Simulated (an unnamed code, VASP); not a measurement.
# One calculation of Ir, two programs

File INCAR:

```
SYSTEM = Ir
ALGO = Fast
DIPOL = 0.5 0.5 0.500
EDIFF = 1E-7
ENCUT = 520
GGA = PS
IDIPOL = 3
ISIF = 2
ISMEAR = 0
LASPH = .TRUE.
LCHARG = .FALSE.
LDIPOL = .TRUE.
LREAL = .FALSE.
LWAVE = .FALSE.
NBANDS = 30
NELM = 60
PREC = Accurate
SIGMA = 0.1
```

The input KPOINTS:

```
k-points
0
G
  15 15 1
  0 0 0
```

POSCAR

```
Ir
1.0
    2.7083818992      0.0000000000      0.0000000000
   -1.3541909496      2.3455275278      0.0000000000
    0.0000000000      0.0000000000     23.8455382420
Ir
5
Direct
    0.6666666667      0.3333333333      0.3145242487
    0.3333333333      0.6666666667      0.4072621243
    0.0000000000      0.0000000000      0.5000000000
    0.6666666667      0.3333333333      0.5927378757
    0.3333333333      0.6666666667      0.6854757513
```

Input for the unnamed code:

```yaml
crystal:
  lattice:
    - [2.7083818992, 0.0, 0.0]
    - [-1.3541909496, 2.3455275278, 0.0]
    - [0.0, 0.0, 23.845538242]
  atoms:
    - { symbol: Ir, position: [0.6666666667, 0.3333333333, 0.3145242487] }
    - { symbol: Ir, position: [0.3333333333, 0.6666666667, 0.4072621243] }
    - { symbol: Ir, position: [0.0, 0.0, 0.5] }
    - { symbol: Ir, position: [0.6666666667, 0.3333333333, 0.5927378757] }
    - { symbol: Ir, position: [0.3333333333, 0.6666666667, 0.6854757513] }
basis:
  ecutwfc: 420
kpoints:
  mp_grid: { grid: [15, 15, 1] }
hamiltonian:
  xc: pbesol
scf:
  occupations: { method: gaussian, width: 0.1 }
output:
  forces: true
  stress: true
  eigenvalues: true
  write_density: true
  write_potential: true
  elf: true
  volumetric_format: npy
efield:
  axis: 3
  dipole_correction: true
  ramp_width: 0.04
```

Alike in both runs: task single point; functional PBEsol; k mesh 15 × 15 × 1; occupations gaussian, width 0.1 eV; no spin polarisation.

```csv
,VASP,unnamed code
version,VASP 6.6.1,unnamed code
potentials or method,"VASP PAW PBE potentials, release 64 (Ir)","scalar-relativistic, plane waves, PAW"
plane-wave cutoff (eV),520,420
valence electrons in the cell,45,85
```

|  | VASP | unnamed code | unnamed code less VASP |
| --- | --- | --- | --- |
| gap on the k mesh at the Fermi level (eV) | none | none | - |
| rms of the force components (eV/Å) | 0.227 | 0.240 | +0.0132 |

VASP's potentials were made for PBE, not for PBEsol. Atom by atom the forces differ by 0.017 eV/Å (rms over components). A gap of «none» marks a metal or a gap that the smearing closes. With one functional, cell and mesh, what is left measures potentials, basis and numerics. VASP's potentials hold 45 valence electrons a cell and the unnamed code's 85, so a difference there can come from the potentials and not from the codes. The unnamed code's warnings: xc potential rough in thin density.

Spin-orbit coupling is off throughout.

How long it took:

- unnamed code: 35 s of wall time on 1 thread of an Arm Neoverse V1, started by `dft run input.yaml --threads 1 --pin off --max-ram 2560MiB --backend cpu --events-out ev --progress --plain --runs-dir out`.

Each run was timed once on a host shared with other jobs, which can slow it. A run may also have computed things that aren't shown. The unnamed code was a development build. These times show the scale of the cost.
